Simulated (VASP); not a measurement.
# Be16H (a cell with a defect) in VASP: relaxation of the atoms with PBE

Aim: the relaxation of the atoms of Be16H (a cell with a defect) with PBE.

Everything below comes from runs of VASP 6.6.1. Logs are shortened: lines on timing, memory, paths and dates and some standing lists are left out, and cuts for length are marked.

### Step 1. The cell of the first run

The cell holds a defect, 17 atoms: a = 4.580 Å, b = 3.966 Å, c = 7.177 Å, α = 90.00°, β = 90.00°, γ = 90.00°.

### Step 2. Relaxation of the atoms, PBE

Contents of INCAR:

```
ALGO     = Normal         # electronic algorithm
EDIFF    = 1E-7           # SCF threshold, eV
EDIFFG   = -0.03          # ionic threshold
ENCUT    = 520            # plane-wave cutoff, eV
GGA      = PE             # functional
IBRION   = 2              # ionic algorithm
ISIF     = 2              # what is computed and relaxed
ISMEAR   = 0              # smearing method
LASPH    = True           # aspherical terms in the spheres
LCHARG   = False          # write CHGCAR
LREAL    = Auto         
LWAVE    = False          # write WAVECAR
NELM     = 100            # most SCF steps
NSW      = 80             # ionic steps
PREC     = Accurate       # precision mode
SIGMA    = 0.05           # smearing width, eV
```

Contents of KPOINTS:

```
k-points
0
Gamma
  4 4 3
```

Contents of POSCAR:

```
Be16H
1.0
   -2.2900000000     -3.9663960000      0.0000000000
    3.4350000000     -1.9831980000      0.0000000000
    0.0000000000      0.0000000000      7.1768600000
Be H
16 1
Direct
    0.7500000000      0.5000000000      0.0000000000
    0.5000000000      0.3333333000      0.2500000000
    0.7500000000      0.5000000000      0.5000000000
    0.5000000000      0.3333333000      0.7500000000
    0.5000000000      0.0000000000      0.0000000000
    0.2500000000      0.8333333000      0.2500000000
    0.5000000000      0.0000000000      0.5000000000
    0.2500000000      0.8333333000      0.7500000000
    0.2500000000      0.5000000000      0.0000000000
    0.0000000000      0.3333333000      0.2500000000
    0.2500000000      0.5000000000      0.5000000000
    0.0000000000      0.3333333000      0.7500000000
    0.0000000000      0.0000000000      0.0000000000
    0.7500000000      0.8333333000      0.2500000000
    0.0000000000      0.0000000000      0.5000000000
    0.7500000000      0.8333333000      0.7500000000
    0.2582954000      0.1614348000      0.3822926000
```

Potentials or basis: VASP PAW PBE potentials, release 64 (Be, H).

Run with:

```sh
$ cat potpaw_PBE.64/Be/POTCAR potpaw_PBE.64/H/POTCAR > POTCAR
$ mpirun -np 1 vasp_std > vasp.out
```

OUTCAR:

```text
EDIFF = 1E-7
   EDIFFG = -0.03
   ENCUT = 520
   GGA = PE
   IBRION = 2
   ISIF = 2
   ISMEAR = 0
   LASPH = True
   LREAL = Auto
   NELM = 100
   NSW = 80
   PREC = Accurate

 ion  position               nearest neighbor table
   1  0.750  0.500  0.000-  14 2.23  16 2.23   2 2.23   4 2.23  10 2.23  12 2.23   9 2.29  13 2.29
                             5 2.29   9 2.29  13 2.29   5 2.29
   2  0.500  0.333  0.250-  17 1.61   7 2.23   5 2.23   3 2.23   1 2.23  11 2.23   9 2.23  14 2.29
                            10 2.29   6 2.29  10 2.29  14 2.29   6 2.29
   3  0.750  0.500  0.500-  14 2.23  16 2.23   2 2.23   4 2.23  10 2.23  12 2.23  15 2.29  11 2.29
                             7 2.29  11 2.29  15 2.29   7 2.29
   4  0.500  0.333  0.750-   5 2.23   7 2.23   1 2.23   3 2.23   9 2.23  11 2.23  12 2.29  16 2.29
                             8 2.29  12 2.29  16 2.29   8 2.29
   5  0.500  0.000  0.000-   2 2.23   4 2.23   6 2.23   8 2.23  14 2.23  16 2.23   1 2.29  13 2.29
                             9 2.29  13 2.29   9 2.29   1 2.29
   6  0.250  0.833  0.250-  17 1.61  11 2.23   9 2.23   7 2.23   5 2.23  15 2.23  13 2.23   2 2.29
                            14 2.29  10 2.29  14 2.29  10 2.29   2 2.29
   7  0.500  0.000  0.500-  17 1.53   4 2.23   2 2.23   8 2.23   6 2.23  16 2.23  14 2.23   3 2.29
                            15 2.29  11 2.29  15 2.29  11 2.29   3 2.29
   8  0.250  0.833  0.750-   9 2.23  11 2.23   5 2.23   7 2.23  13 2.23  15 2.23   4 2.29  16 2.29
                            12 2.29  16 2.29  12 2.29   4 2.29
   9  0.250  0.500  0.000-   6 2.23   8 2.23  10 2.23  12 2.23   2 2.23   4 2.23   1 2.29   5 2.29
                            13 2.29   1 2.29  13 2.29   5 2.29
  10  0.000  0.333  0.250-  13 2.23  15 2.23   9 2.23  11 2.23   1 2.23   3 2.23   2 2.29   6 2.29
                            14 2.29   2 2.29  14 2.29   6 2.29
  11  0.250  0.500  0.500-  17 1.59   8 2.23   6 2.23  12 2.23  10 2.23   4 2.23   2 2.23   3 2.29
                             7 2.29  15 2.29   3 2.29  15 2.29   7 2.29
  12  0.000  0.333  0.750-  13 2.23  15 2.23   9 2.23  11 2.23   1 2.23   3 2.23   4 2.29   8 2.29
                            16 2.29   4 2.29  16 2.29   8 2.29
  13  0.000  0.000  0.000-  10 2.23  12 2.23  14 2.23  16 2.23   6 2.23   8 2.23   5 2.29   9 2.29
                             1 2.29   5 2.29   9 2.29   1 2.29
  14  0.750  0.833  0.250-   1 2.23   3 2.23  13 2.23  15 2.23   5 2.23   7 2.23   6 2.29  10 2.29
                             2 2.29   6 2.29  10 2.29   2 2.29
  15  0.000  0.000  0.500-  17 1.59  12 2.23  10 2.23  16 2.23  14 2.23   8 2.23   6 2.23   7 2.29
                            11 2.29   3 2.29   7 2.29  11 2.29   3 2.29
  16  0.750  0.833  0.750-   1 2.23   3 2.23  13 2.23  15 2.23   5 2.23   7 2.23   8 2.29  12 2.29
                             4 2.29   8 2.29  12 2.29   4 2.29
  17  0.258  0.161  0.382-   7 1.53  11 1.59  15 1.59   2 1.61   6 1.61

  LATTYP: Found a simple orthorhombic cell.
 ALAT       =     3.9663962620
 B/A-ratio  =     1.1547004875
 C/A-ratio  =     1.8094157835

  Lattice vectors:

 A1 = (  -3.4350000000,   1.9831980000,   0.0000000000)
 A2 = (  -2.2900000000,  -3.9663960000,   0.0000000000)
 A3 = (   0.0000000000,   0.0000000000,   7.1768600000)

Analysis of symmetry for initial positions (statically):
=====================================================================
 Subroutine PRICEL returns:
 Original cell was already a primitive cell.

 Routine SETGRP: Setting up the symmetry group for a
 simple orthorhombic supercell.

 Subroutine GETGRP returns: Found  1 space group operations
 (whereof  1 operations were pure point group operations)
 out of a pool of  8 trial point group operations.

The static configuration has the point symmetry C_1 .

Analysis of symmetry for dynamics (positions and initial velocities):
=====================================================================
 Subroutine PRICEL returns:
 Original cell was already a primitive cell.

 Routine SETGRP: Setting up the symmetry group for a
 simple orthorhombic supercell.

 Subroutine GETGRP returns: Found  1 space group operations
 (whereof  1 operations were pure point group operations)
 out of a pool of  8 trial point group operations.

The dynamic configuration has the point symmetry C_1 .

 Subroutine INISYM returns: Found  1 space group operations
 (whereof  1 operations are pure point group operations),
 and found     1 'primitive' translations

----------------------------------------------------------------------------------------

                                     Primitive cell

  volume of cell :     130.3755

  direct lattice vectors                    reciprocal lattice vectors
[... 59 lines left out ...]
     0.000000000  0.000000000  0.046445567     0.000000000  0.000000000  0.333333333

  Length of vectors
     0.054585156  0.063029507  0.046445567

  Shift w.r.t. Gamma in fractional coordinates (k-lattice)
     0.000000000  0.000000000  0.000000000

 Subroutine IBZKPT returns following result:
 ===========================================

 Found     26 irreducible k-points:

 Following reciprocal coordinates:
            Coordinates               Weight
  0.000000  0.000000  0.000000      1.000000
  0.250000  0.000000  0.000000      2.000000
  0.500000  0.000000  0.000000      1.000000
  0.000000  0.250000  0.000000      2.000000
  0.250000  0.250000  0.000000      2.000000
 -0.250000  0.250000  0.000000      2.000000
[... 16 lines left out ...]
  0.000000  0.500000  0.333333      2.000000
  0.250000  0.500000  0.333333      2.000000
 [... further k-points ...]
   k-points           NKPTS =     26   k-points in BZ     NKDIM =     26   number of bands    NBANDS=     25
   number of dos      NEDOS =    301   number of ions     NIONS =     17
   total plane-waves  NPLWV =  58320
   dimension x,y,z NGX =    36 NGY =   30 NGZ =   54
   dimension x,y,z NGXF=    72 NGYF=   60 NGZF=  108
   ions per type =              16   1
   NGX,Y,Z   is equivalent  to a cutoff of  13.07, 12.57, 12.51 a.u.
   NGXF,Y,Z  is equivalent  to a cutoff of  26.13, 25.15, 25.02 a.u.
 SYSTEM =  unknown system
   PREC   = accura    normal or accurate (medium, high low for compatibility)
   ISTART =      0    job   : 0-new  1-cont  2-samecut
   ICHARG =      2    charge: 1-file 2-atom 10-const
   ISPIN  =      1    spin polarized calculation?
   LNONCOLLINEAR =      F non collinear calculations
   LSORBIT =      F    spin-orbit coupling
   LASPH  =      T    aspherical Exc in radial PAW
   ENCUT  =  520.0 eV  38.22 Ry    6.18 a.u.   8.52  7.37 13.34*2*pi/ulx,y,z
   NELM   =    100;   NELMIN=  2; NELMDL= -5     # of ELM steps
   EDIFF  = 0.1E-06   stopping-criterion for ELM
   LREAL  =      T    real-space projection
   EDIFFG = -.3E-01   stopping-criterion for IOM
   NSW    =     80    number of steps for IOM
   IBRION =      2    ionic relax: 0-MD 1-quasi-New 2-CG
   NFREE  =      1    steps in history (QN), initial steepest desc. (CG)
   ISIF   =      2    stress and relaxation
   ISYM   =      2    0-nonsym 1-usesym 2-fastsym
   POTIM  = 0.5000    time-step for ionic-motion
   TEBEG  =    0.0;   TEEND  =   0.0 temperature during run
   PSTRESS=    0.0 pullay stress
   NELECT =      33.0000    total number of electrons
   NUPDOWN=      -1.0000    fix difference up-down
   EMIN   =  10.00;   EMAX   =-10.00  energy-range for DOS
   EFERMI =   0.00;   METHOD = LEGACY
   ISMEAR =     0;   SIGMA  =   0.05  broadening in eV -4-tet -1-fermi 0-gaus
   EFERMI_NEDOS =   21; number of points for ismear=-14 and -15
   IALGO  =     38    algorithm
   IMIX   =      4    mixing-type and parameters
     AMIX     =   0.40;   BMIX     =  1.00
     AMIX_MAG =   1.60;   BMIX_MAG =  1.00
  volume/ion in A,a.u.               =       7.67        51.75
  Fermi-wavevector in a.u.,A,eV,Ry     =   1.035573  1.956950 14.591049  1.072412
  Thomas-Fermi vector in A             =   2.169923
   LORBIT       =      0    0 simple, 1 ext, 2 COOP (PROOUT), +10 PAW based schemes
   GGA     = PE    functional components
   LHFCALC =     F    Hartree Fock is set to
   AEXX    =    0.0000 exact exchange contribution
   IVDW    =     0    specifies the selected vdW correction
   LEPSILON=     F    determine dielectric tensor
   LRPA    =     F    only Hartree local field effects (RPA)
 conjugate gradient relaxation of ions
 non-spin polarized calculation
 Gauss-broadening in eV      SIGMA  =   0.05
  energy-cutoff  :      520.00
  volume of cell :      130.38
 maximum number of plane-waves:      3529
 NGX is ok and might be reduce to    36

--------------------------------------- Ionic step        1  -------------------------------------------

 number of electron      33.0000000 magnetization

 Free energy of the ion-electron system (eV)
  ---------------------------------------------------
  ext. energy  EPLUGINS =         0.00000000
  ---------------------------------------------------
  free energy    TOTEN  =       -61.60783082 eV

  energy without entropy =      -61.60487456  energy(sigma->0) =      -61.60635269

------------------------ aborting loop because EDIFF is reached ----------------------------------------

  FORCE on cell =-STRESS in cart. coord.  units (eV):
  Direction    XX          YY          ZZ          XY          YZ          ZX
  --------------------------------------------------------------------------------------
  -------------------------------------------------------------------------------------
  Total        0.8611011     -0.4929506     -0.0955443     -1.1429235     -0.1532270      0.2175912
  in kB       10.5820226     -6.0578423     -1.1741380    -14.0453225     -1.8829978      2.6739665
  external PRESSURE =       1.1166808 kB  Pullay stress =       0.0000000 kB
[... 395 lines left out ...]
--------------------------------------- Ionic step        9  -------------------------------------------

 number of electron      33.0000000 magnetization

 Free energy of the ion-electron system (eV)
  ---------------------------------------------------
  ext. energy  EPLUGINS =         0.00000000
  ---------------------------------------------------
  free energy    TOTEN  =       -61.71704744 eV

  energy without entropy =      -61.71480728  energy(sigma->0) =      -61.71592736

 E-fermi :   7.5764     XC(G=0): -10.5854

 val. band max:        7.4554357974   @ k =   0.2500   0.0000   0.0000
 cond. band min:       7.5866716119   @ k =   0.5000   0.0000   0.0000
 fundamental gap:      0.1312358144
 Fermi energy:         7.5763865370

 k-point     1 :       0.0000    0.0000    0.0000
  band No.  band energies     occupation
      1      -5.1859      2.00000
      2      -3.0136      2.00000
      3      -2.1746      2.00000
      4      -0.2079      2.00000
      5       0.9653      2.00000
      6       1.5600      2.00000
[... 661 lines left out ...]
     24      11.2404      0.00000
     25      12.4961      0.00000

 [... further k-points ...]

------------------------ aborting loop because EDIFF is reached ----------------------------------------

  FORCE on cell =-STRESS in cart. coord.  units (eV):
  Direction    XX          YY          ZZ          XY          YZ          ZX
  --------------------------------------------------------------------------------------
  -------------------------------------------------------------------------------------
  Total        0.4858082     -0.2841384     -0.5503060     -0.6673544     -0.2809247      0.4842867
  in kB        5.9700693     -3.4917614     -6.7626799     -8.2010802     -3.4522674      5.9513726
  external PRESSURE =      -1.4281240 kB  Pullay stress =       0.0000000 kB
[... 32 lines left out ...]
  FREE ENERGIE OF THE ION-ELECTRON SYSTEM (eV)
  ---------------------------------------------------
  free  energy   TOTEN  =       -61.7170474392 eV

  energy  without entropy=      -61.7148072776  energy(sigma->0) =      -61.71592736

 reached required accuracy - stopping structural energy minimisation
```

It took 10 min on 1 thread of Intel Xeon (Emerald Rapids), shared host; peak memory 0.26 GiB.

Results:

* Free energy: -61.7170 eV
* Energy gained by relaxing: 6.4 meV/atom
* Ionic steps: 9
* Pressure after relaxing: -0.1 GPa
* Largest force after relaxing: 0.023 eV/Å
* Band gap on the k mesh: zero (an odd number of electrons rules out a gap without spin polarisation)

Forces on the atoms (eV/Å):
```
Be   0.001 -0.003 -0.010
Be  -0.007  0.004  0.003
Be  -0.005  0.005  0.021
Be   0.001  0.002 -0.002
Be   0.000  0.002  0.002
Be   0.002 -0.004 -0.001
Be   0.002 -0.001 -0.002
Be  -0.003  0.001 -0.003
Be   0.003 -0.004 -0.001
Be  -0.002  0.000  0.002
Be   0.000 -0.002 -0.001
Be   0.000 -0.004  0.000
Be  -0.004 -0.001  0.000
Be   0.004  0.000 -0.018
Be  -0.004 -0.001  0.001
Be  -0.007  0.002  0.017
H    0.018  0.006 -0.007
```

The path:
| step | energy change (eV) | largest force (eV/Å) | pressure (GPa) |
| --- | --- | --- | --- |
| 1 | 0.0000 | 0.7478 | 0.11 |
| 2 | -0.0819 | 0.2581 | -0.12 |
| 3 | -0.0974 | 0.2116 | -0.14 |
| 4 | -0.1051 | 0.0910 | -0.14 |
| 5 | -0.1074 | 0.0639 | -0.14 |
| 6 | -0.1085 | 0.0525 | -0.14 |
| 7 | -0.1088 | 0.0428 | -0.14 |
| 8 | -0.1090 | 0.0334 | -0.14 |
| 9 | -0.1092 | 0.0225 | -0.14 |

Final structure:
```
Be H
1.0
    -2.29000   -3.96640    0.00000
     3.43500   -1.98320    0.00000
     0.00000    0.00000    7.17686
Be H
16 1
Direct
  0.75034 0.50386 0.99770
  0.50992 0.33815 0.24649
  0.75068 0.50507 0.50133
  0.50241 0.33457 0.75029
  0.50233 0.99843 0.00056
  0.25014 0.82461 0.24631
  0.50995 0.99523 0.50432
  0.25028 0.83843 0.75339
  0.25024 0.49414 0.99754
  0.99068 0.33741 0.24658
  0.25017 0.50724 0.50456
  0.99829 0.33450 0.75029
  0.99834 0.99849 0.00056
  0.75068 0.82834 0.24920
  0.99066 0.99597 0.50418
  0.75036 0.82952 0.75286
  0.25283 0.16414 0.37612
```

Caveat: the k points lie up to 0.40 Å⁻¹ apart, too coarse for converged energies and pressures of a metal.

The gap in the log of VASP goes by the Fermi energy; the results here count the filled bands.